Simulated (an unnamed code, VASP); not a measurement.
**Two plane-wave programs on SnSe**

The input POSCAR:

```
SnSe
1.0
   11.8566505072      0.0000000000      0.0000000000
    0.0000000000      4.1707685649      0.0000000000
    0.0000000000      0.0000000000      4.6323153007
Sn Se
4 4
Direct
    0.6228570554      0.7500000000      0.3828628516
    0.8771429446      0.2500000000      0.8828628516
    0.3771429446      0.2500000000      0.6171371484
    0.1228570554      0.7500000000      0.1171371484
    0.1489717077      0.2500000000      0.5090710803
    0.6489717077      0.2500000000      0.9909289197
    0.3510282923      0.7500000000      0.0090710803
    0.8510282923      0.7500000000      0.4909289197
```

INCAR.step1

```
SYSTEM = SnSe
PREC = Accurate
ENCUT = 520
ISMEAR = 0
SIGMA = 0.01
LREAL = .False.
LASPH = .True.
NELM = 100
NBANDS = 50
GGA = PE
ALGO = Normal
EDIFF = 1E-4
LWAVE = .True.
LCHARG = .False.
```

The input INCAR.step2:

```
SYSTEM = SnSe
PREC = Accurate
ENCUT = 520
EDIFF = 1E-7
ISMEAR = 0
SIGMA = 0.01
LREAL = .False.
LASPH = .True.
NELM = 100
ALGO = Normal
ISIF = 2
LWAVE = .False.
LCHARG = .False.
METAGGA = R2SCAN
LMIXTAU = .True.
NBANDS = 50
ISTART = 1
```

Contents of KPOINTS:

```
regular mesh
0
Gamma
  2 6 6
  0 0 0
```

Input for the unnamed code:

```yaml
crystal:
  lattice:
    - [11.8566505072, 0.0, 0.0]
    - [0.0, 4.1707685649, 0.0]
    - [0.0, 0.0, 4.6323153007]
  atoms:
    - { symbol: Sn, position: [0.6228570554, 0.75, 0.3828628516] }
    - { symbol: Sn, position: [0.8771429446, 0.25, 0.8828628516] }
    - { symbol: Sn, position: [0.3771429446, 0.25, 0.6171371484] }
    - { symbol: Sn, position: [0.1228570554, 0.75, 0.1171371484] }
    - { symbol: Se, position: [0.1489717077, 0.25, 0.5090710803] }
    - { symbol: Se, position: [0.6489717077, 0.25, 0.9909289197] }
    - { symbol: Se, position: [0.3510282923, 0.75, 0.0090710803] }
    - { symbol: Se, position: [0.8510282923, 0.75, 0.4909289197] }
kpoints:
  mp_grid: { grid: [2, 6, 6] }
  band_path:
    path:
      - [0.0, 0.0, 0.0]
      - [0.5, 0.0, 0.0]
      - [0.5, 0.5, 0.0]
      - [0.0, 0.5, 0.0]
      - [0.0, 0.0, 0.5]
      - [0.5, 0.0, 0.5]
      - [0.5, 0.5, 0.5]
      - [0.0, 0.5, 0.5]
      - [0.0, 0.3333333333, 0.0]
      - [0.0, 0.0, 0.328125]
      - [0.0, 0.346354, 0.0]
    npoints: 1
hamiltonian:
  xc: r2scan
scf:
  occupations: { method: fixed }
  n_extra_bands: 6
output:
  forces: true
  stress: true
  eigenvalues: true
```

Change from the starting cell: epitaxial_xy strain +1.0%.

Alike in both runs: task single point; functional r2SCAN; k mesh 2 × 6 × 6; no spin polarisation.

|  | VASP | unnamed code |
| --- | --- | --- |
| version | VASP 6.6.1 | unnamed code |
| potentials or method | VASP PAW PBE potentials, release 64 (Sn_d, Se) | plane waves, PAW |
| plane-wave cutoff (eV) | 520 | 500 |
| occupations | gaussian, width 0.01 eV | fixed |
| valence electrons in the cell | 80 | 120 |

VASP gave:

| Quantity | Value |
| --- | --- |
| gap on the k mesh at the Fermi level (eV) | 1.11 |
| pressure (GPa) | -0.2 |
| traceless stress, the component that is largest in VASP (GPa) | 0.23 |
| rms of the force components (eV/Å) | 0.010 |

Task: Estimate the unnamed code's values.

Result: gap on the k mesh at the Fermi level (eV): 1.11; pressure (GPa): -0.3; traceless stress, the component that is largest in VASP (GPa): 0.23; rms of the force components (eV/Å): 0.001.

VASP's potentials were made for PBE, not for r2SCAN. Atom by atom the forces differ by 0.010 eV/Å (rms over components). VASP's potentials hold 80 valence electrons a cell and the unnamed code's 120, so a difference there can come from the potentials and not from the codes.

How long it took:

- unnamed code: 26 s of wall time on 2 threads of an AMD EPYC 7R13 (Zen 3), started by `dft run input.yaml --threads 2 --pin off --max-ram 29491MiB --backend cpu --events-out ev --progress --plain --runs-dir out`.

Each run was timed once on a host shared with other jobs, which can slow it. A time includes anything else that the run computed. The unnamed code was a development build.
